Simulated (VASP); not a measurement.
# NiO (Fm-3m) in VASP: a series of runs, part 2 of 3

VASP 6.6.1. The steps go on from the part before.

**3. Single point, PBE (volume scaled by 0.980)**

File INCAR:

```
SYSTEM = NiO
ALGO     = Normal         ! electronic algorithm
EDIFF    = 1E-6           ! SCF threshold, eV
ENCUT    = 520            ! plane-wave cutoff, eV
GGA      = PE             ! functional
ISIF     = 2              ! what is computed and relaxed
ISMEAR   = 0              ! smearing method
LASPH    = .True.         ! aspherical terms in the spheres
LCHARG   = .False.        ! write CHGCAR
LREAL    = .False.        ! projectors in reciprocal space
LWAVE    = .False.        ! write WAVECAR
NBANDS   = 15             ! bands
NELM     = 100            ! most SCF steps
PREC     = Accurate       ! precision mode
SIGMA    = 0.05           ! smearing width, eV
```

File KPOINTS:

```
k-points
0
Gamma
  14 14 14
  0 0 0
```

File POSCAR:

```
NiO
1.0
    0.0000000000      2.0656724582      2.0656724582
    2.0656724582      0.0000000000      2.0656724582
    2.0656724582      2.0656724582      0.0000000000
Ni O
1 1
Direct
    0.0000000000      0.0000000000      0.0000000000
    0.5000000000      0.5000000000      0.5000000000
```

Potentials or basis: VASP PAW PBE potentials, release 64 (Ni, O).

Started as:

```bash
$ cat potpaw_PBE.64/Ni/POTCAR potpaw_PBE.64/O/POTCAR > POTCAR
$ mpirun -np 1 vasp_std > vasp.out
```

OUTCAR:

```text
SYSTEM = NiO
   EDIFF = 1E-6
   ENCUT = 520
   GGA = PE
   ISIF = 2
   ISMEAR = 0
   LASPH = .True.
   LREAL = .False.
   NELM = 100
   PREC = Accurate

 ion  position               nearest neighbor table
   1  0.000  0.000  0.000-   2 2.07   2 2.07   2 2.07   2 2.07   2 2.07   2 2.07
   2  0.500  0.500  0.500-   1 2.07   1 2.07   1 2.07   1 2.07   1 2.07   1 2.07

  LATTYP: Found a face centered cubic cell.
 ALAT       =     4.1313449164

  Lattice vectors:

 A1 = (   0.0000000000,   2.0656724582,   2.0656724582)
 A2 = (   2.0656724582,   0.0000000000,   2.0656724582)
 A3 = (   2.0656724582,   2.0656724582,   0.0000000000)

Analysis of symmetry for initial positions (statically):
=====================================================================
 Subroutine PRICEL returns:
 Original cell was already a primitive cell.

 Routine SETGRP: Setting up the symmetry group for a
 face centered cubic supercell.

 Subroutine GETGRP returns: Found 48 space group operations
 (whereof 48 operations were pure point group operations)
 out of a pool of 48 trial point group operations.

The static configuration has the point symmetry O_h .
[... 175 lines left out ...]
      5       6.3982      2.00000
      6       6.3982      2.00000
      7       6.3982      2.00000
      8       6.7464      2.00000
      9       6.7464      2.00000
     10      10.1781      0.00000
     11      26.3068      0.00000
     12      27.7109      0.00000
     13      27.7109      0.00000
     14      27.7109      0.00000
[... 401 lines left out ...]
      2       1.8397      2.00000
      3       3.5595      2.00000
      4       3.8186      2.00000
      5       6.3502      2.00000
      6       7.0426      2.00000
      7       7.3120      2.00000
      8       7.8285      2.00000
      9       8.5315      0.00000
     10      13.6264      0.00000
     11      21.2008      0.00000
     12      23.1958      0.00000
     13      25.0537      0.00000
     14      27.4408      0.00000
     15      33.1219      0.00000

 [... further k-points ...]

------------------------ aborting loop because EDIFF is reached ----------------------------------------

  FORCE on cell =-STRESS in cart. coord.  units (eV):
  Direction    XX          YY          ZZ          XY          YZ          ZX
  --------------------------------------------------------------------------------------
  -------------------------------------------------------------------------------------
  Total        0.4998077      0.4998077      0.4998077      0.0000000      0.0000000      0.0000000
  in kB       45.4254379     45.4254379     45.4254379      0.0000000      0.0000000      0.0000000
  external PRESSURE =      45.4254379 kB  Pullay stress =       0.0000000 kB

 VOLUME and BASIS-vectors are now :
 -----------------------------------------------------------------------------
  energy-cutoff  :      520.00
  volume of cell :       17.63
      direct lattice vectors                 reciprocal lattice vectors
     0.000000000  2.065672458  2.065672458    -0.242051927  0.242051927  0.242051927
     2.065672458  0.000000000  2.065672458     0.242051927 -0.242051927  0.242051927
     2.065672458  2.065672458  0.000000000     0.242051927  0.242051927 -0.242051927

 POSITION                                       TOTAL-FORCE (eV/Angst)
 -----------------------------------------------------------------------------------
      0.00000      0.00000      0.00000         0.000000      0.000000     -0.000000
      2.06567      2.06567      2.06567        -0.000000      0.000000      0.000000
 -----------------------------------------------------------------------------------
    total drift:                                0.000000     -0.000000     -0.000000

  FREE ENERGIE OF THE ION-ELECTRON SYSTEM (eV)
  ---------------------------------------------------
  free  energy   TOTEN  =       -11.3745259046 eV

  energy  without entropy=      -11.3713680302  energy(sigma->0) =      -11.37294697
```

OSZICAR:

```text
N       E                     dE             d eps       ncg     rms          rms(c)
DAV:   1     0.778227886462E+02    0.77823E+02   -0.77528E+03  3280   0.140E+03
DAV:   2    -0.953936686478E+01   -0.87362E+02   -0.77086E+02  3449   0.261E+02
DAV:   3    -0.135070635537E+02   -0.39677E+01   -0.38584E+01  3750   0.601E+01
DAV:   4    -0.135422128488E+02   -0.35149E-01   -0.35138E-01  3725   0.554E+00
DAV:   5    -0.135430302831E+02   -0.81743E-03   -0.81742E-03  3907   0.859E-01    0.133E+01
DAV:   6    -0.127815711022E+02    0.76146E+00   -0.11845E+01  3251   0.680E+01    0.145E+01
DAV:   7    -0.114329428663E+02    0.13486E+01   -0.52957E+00  3330   0.575E+01    0.517E+00
DAV:   8    -0.113777863954E+02    0.55156E-01   -0.33196E-01  3965   0.105E+01    0.181E+00
DAV:   9    -0.113750361443E+02    0.27503E-02   -0.27816E-02  3954   0.235E+00    0.221E-01
DAV:  10    -0.113745996278E+02    0.43652E-03   -0.30464E-03  3954   0.121E+00    0.991E-02
DAV:  11    -0.113745309137E+02    0.68714E-04   -0.43266E-04  4719   0.337E-01    0.378E-02
DAV:  12    -0.113745253641E+02    0.55496E-05   -0.31017E-05  4070   0.806E-02    0.396E-03
DAV:  13    -0.113745259046E+02   -0.54052E-06   -0.12968E-06  2598   0.157E-02
   1 F= -.11374526E+02 E0= -.11372947E+02  d E =-.315787E-02
```

Wall time 16 s (1 thread of Intel Xeon Platinum 8488C (Sapphire Rapids), shared host); peak memory 0.16 GiB.

What came out:

```yaml
Free_energy: -11.3745 eV
Pressure: 4.5 GPa
Band_gap_on_the_k_mesh: zero (band 8 reaches 9.71 eV, above the bottom of band 9 at 6.75 eV)
```

Levels at points of the mesh, in eV from the Fermi level:
| k point | band 4 | band 5 | band 6 | band 7 | band 8 | band 9 | band 10 | band 11 | band 12 | band 13 |
| --- | --- | --- | --- | --- | --- | --- | --- | --- | --- | --- |
| (0.00, 0.00, 0.00) | -3.21 | -1.93 | -1.93 | -1.93 | -1.58 | -1.58 | 1.85 | 17.98 | 19.38 | 19.38 |
| (0.50, 0.00, 0.00) | -5.62 | -1.06 | -1.06 | -0.67 | 1.38 | 1.38 | 5.76 | 10.41 | 14.44 | 14.44 |
| (0.50, 0.50, 0.00) | -4.53 | -2.97 | -1.17 | -0.78 | -0.78 | -0.59 | 6.66 | 10.80 | 12.64 | 17.14 |

Caveat: the cell differs from its parent crystal (volume scaled by 0.980); the run has no spin polarisation; semilocal functionals often make such compounds metallic where correlation or magnetic order opens a gap, which also shifts bond lengths.

**4. Single point, PBE**

This run uses another cell than the first one, of 9.08 Å³/atom, 1.051 times its volume.

File INCAR:

```
PREC = Accurate
ENCUT = 520
EDIFF = 1E-7
ISMEAR = 0
SIGMA = 0.05
LREAL = False
LASPH = True
NELM = 60
ALGO = Normal
ISIF = 2
LWAVE = False
LCHARG = True
GGA = PE
LELF = True
LVHAR = True
NBANDS = 15
```

File KPOINTS:

```
regular mesh
0
Gamma
  14 14 14
```

File POSCAR:

```
NiO
1.0
    0.0000000000      2.0859016414      2.0859016414
    2.0859016414      0.0000000000      2.0859016414
    2.0859016414      2.0859016414      0.0000000000
Ni O
1 1
Direct
    0.0000000000      0.0000000000      0.0000000000
    0.5000000000      0.5000000000      0.5000000000
```

Potentials or basis: VASP PAW PBE potentials, release 64 (Ni, O).

Started as:

```bash
$ cat potpaw_PBE.64/Ni/POTCAR potpaw_PBE.64/O/POTCAR > POTCAR
$ mpirun -np 1 vasp_std > vasp.out
```

OUTCAR:

```text
PREC = Accurate
   ENCUT = 520
   EDIFF = 1E-7
   ISMEAR = 0
   LREAL = False
   LASPH = True
   NELM = 60
   ISIF = 2
   GGA = PE

 ion  position               nearest neighbor table
   1  0.000  0.000  0.000-   2 2.09   2 2.09   2 2.09   2 2.09   2 2.09   2 2.09
   2  0.500  0.500  0.500-   1 2.09   1 2.09   1 2.09   1 2.09   1 2.09   1 2.09

  LATTYP: Found a face centered cubic cell.
 ALAT       =     4.1718032828

  Lattice vectors:

 A1 = (   0.0000000000,   2.0859016414,   2.0859016414)
[... 619 lines left out ...]
------------------------ aborting loop because EDIFF is reached ----------------------------------------

  FORCE on cell =-STRESS in cart. coord.  units (eV):
  Direction    XX          YY          ZZ          XY          YZ          ZX
  --------------------------------------------------------------------------------------
  -------------------------------------------------------------------------------------
  Total       -0.1926919     -0.1926919     -0.1926919      0.0000000      0.0000000     -0.0000000
  in kB      -17.0083676    -17.0083676    -17.0083676      0.0000000      0.0000000     -0.0000000
  external PRESSURE =     -17.0083676 kB  Pullay stress =       0.0000000 kB

 VOLUME and BASIS-vectors are now :
 -----------------------------------------------------------------------------
  energy-cutoff  :      520.00
  volume of cell :       18.15
      direct lattice vectors                 reciprocal lattice vectors
     0.000000000  2.085901641  2.085901641    -0.239704495  0.239704495  0.239704495
     2.085901641  0.000000000  2.085901641     0.239704495 -0.239704495  0.239704495
     2.085901641  2.085901641  0.000000000     0.239704495  0.239704495 -0.239704495

 POSITION                                       TOTAL-FORCE (eV/Angst)
 -----------------------------------------------------------------------------------
      0.00000      0.00000      0.00000        -0.000000      0.000000     -0.000000
      2.08590      2.08590      2.08590         0.000000     -0.000000      0.000000
 -----------------------------------------------------------------------------------
    total drift:                                0.000000     -0.000000     -0.000000

  FREE ENERGIE OF THE ION-ELECTRON SYSTEM (eV)
  ---------------------------------------------------
  free  energy   TOTEN  =       -11.3794980657 eV

  energy  without entropy=      -11.3763495531  energy(sigma->0) =      -11.37792381
```

stdout:

```text
POSCAR found type information on POSCAR NiO
 POSCAR found :  2 types and       2 ions
 scaLAPACK will be used
 LDA part: xc-table for (Slater+PW92), standard interpolation
 POSCAR, INCAR and KPOINTS ok, starting setup
 FFT: planning ... GRIDC
 FFT: planning ... GRID_SOFT
 FFT: planning ... GRID
 WAVECAR not read
 entering main loop
```

Wall time 17 s (1 thread of Intel Xeon Platinum 8488C (Sapphire Rapids), shared host); peak memory 0.16 GiB.

Results:

```
Free energy            : -11.3795 eV
Pressure               : -1.7 GPa
Band gap on the k mesh : zero (band 8 reaches 9.21 eV, above the bottom of band 9 at 6.37 eV)
```

Levels at points of the mesh, in eV from the Fermi level:
```csv
k point,band 5,band 6,band 7,band 8,band 9,band 10,band 11,band 12
"(0.00, 0.00, 0.00)",-1.83,-1.83,-1.83,-1.50,-1.50,1.70,17.90,19.17
"(0.50, 0.00, 0.00)",-1.00,-1.00,-0.63,1.33,1.33,5.72,10.14,14.27
"(0.50, 0.50, 0.00)",-2.80,-1.11,-0.74,-0.74,-0.59,6.50,10.62,12.53
```

Caveat: the run has no spin polarisation; semilocal functionals often make such compounds metallic where correlation or magnetic order opens a gap, which also shifts bond lengths.

(Part 2 of 3 ends here.)
